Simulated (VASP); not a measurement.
## ZrB: single point with PBE

The system is ZrB.

```
Zr B
1.0
     3.30629    0.00000    0.00000
     0.00000    3.35484    0.00000
     0.00000    0.00000    2.94334
Zr B
1 1
Direct
  0.00000 0.50000 0.14302
  0.50000 0.00000 0.76847
```

```
Program                : VASP 6.6.1
Task                   : single point
Functional             : PBE
Potentials or basis    : VASP PAW PBE potentials, release 64 (Zr_sv, B)
Cutoff                 : 500 eV
k mesh                 : 8 × 8 × 9
Occupations            : gaussian, width 0.014 eV
Spin                   : no spin polarisation
Dipole correction      : no
Further INCAR settings : ALGO = Normal; EDIFF = 1e-06; NBANDS = 14
```

| Property | Result |
| --- | --- |
| Pressure | -16.2 GPa |
| Largest force | 0.206 eV/Å |
| Band gap on the k mesh | zero (an odd number of electrons rules out a gap without spin polarisation) |

Forces in eV/Å, atoms in the order of the input:
```
Zr   0.000  0.000  0.206
B    0.000  0.000 -0.206
```

Stress tensor (GPa, compression positive):
```
-15.86   0.00   0.00
  0.00 -15.27   0.00
  0.00   0.00 -17.46
```

Levels at points of the mesh, in eV from the Fermi level:
```csv
k point,band 5,band 6,band 7,band 8,band 9,band 10,band 11,band 12
"(0.00, 0.00, 0.00)",-8.84,-1.70,-1.36,1.44,1.64,3.20,4.53,4.57
"(0.50, 0.00, 0.00)",-6.28,-4.64,-1.12,-0.86,1.81,4.53,4.59,5.67
"(0.00, 0.50, 0.00)",-6.37,-4.67,-0.91,-0.91,1.82,4.25,4.64,5.70
"(0.50, 0.50, 0.00)",-6.84,-1.75,-1.68,-1.12,3.16,3.23,3.95,4.83
```

Wall time 16 s on 1 thread of Intel(R) Xeon(R) Processor (Emerald Rapids) (shared host), peak memory 0.18 GiB.

Caveat: the cell stands under tension; an odd number of electrons without spin polarisation forces a metal; a magnetic or distorted state may lie lower.
